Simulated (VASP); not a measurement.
Write the native input for VASP 6.6.1 that does the following.

```
Task                   : electric field gradients
Functional             : PBE
Potentials or basis    : VASP PAW PBE potentials, release 64 (Mg, Se)
Cutoff                 : 520 eV
k mesh                 : 7 × 7 × 4
Occupations            : fermi-dirac, width 0.01 eV
Spin                   : no spin polarisation
Dipole correction      : no
Further INCAR settings : ALGO = Normal; EDIFF = 1e-08; NBANDS = 16
```

The structure of MgSe lies in POSCAR:

```
MgSe
1.0
    4.2073484884      0.0000000000      0.0000000000
   -2.1036742442      3.6436706736      0.0000000000
    0.0000000000      0.0000000000      6.7939192723
Mg Se
2 2
Direct
    0.6666666667      0.3333333333      0.4983122400
    0.3333333333      0.6666666667      0.9983122400
    0.6666666667      0.3333333333      0.8766877600
    0.3333333333      0.6666666667      0.3766877600
```

This cell differs from its parent crystal: volume scaled by 0.99.

These files were run (other wordings do the same):

INCAR

```
  PREC = Accurate
  ENCUT = 520
  EDIFF = 1E-8
  ISMEAR = -1
  SIGMA = 0.01
  LREAL = F
  LASPH = T
  NELM = 120
  ALGO = Normal
  ISIF = 2
  LWAVE = F
  LCHARG = F
  GGA = PE
  LEFG = T
  NBANDS = 16
  GGA_COMPAT = F
```

KPOINTS

```
Automatic mesh
0
Gamma
  7 7 4
```

Potentials or basis: VASP PAW PBE potentials, release 64 (Mg, Se).

Command:

```bash
$ cat potpaw_PBE.64/Mg/POTCAR potpaw_PBE.64/Se/POTCAR > POTCAR
$ mpirun -np 1 vasp_std > vasp.out
```

Results of the run:

```json
{
 "Pressure": "1.6 GPa",
 "Largest force": "0.011 eV/Å",
 "Band gap on the k mesh": "2.70 eV, direct"
}
```

Caveat: without QUAD_EFG the Cq values of the log hold for a quadrupole moment of 1 mb, not for the nuclei.

Wall time 49 s on 1 thread of AMD EPYC 7R43 64-Core Processor (Zen 3), on a shared host, peak memory 0.2 GiB.
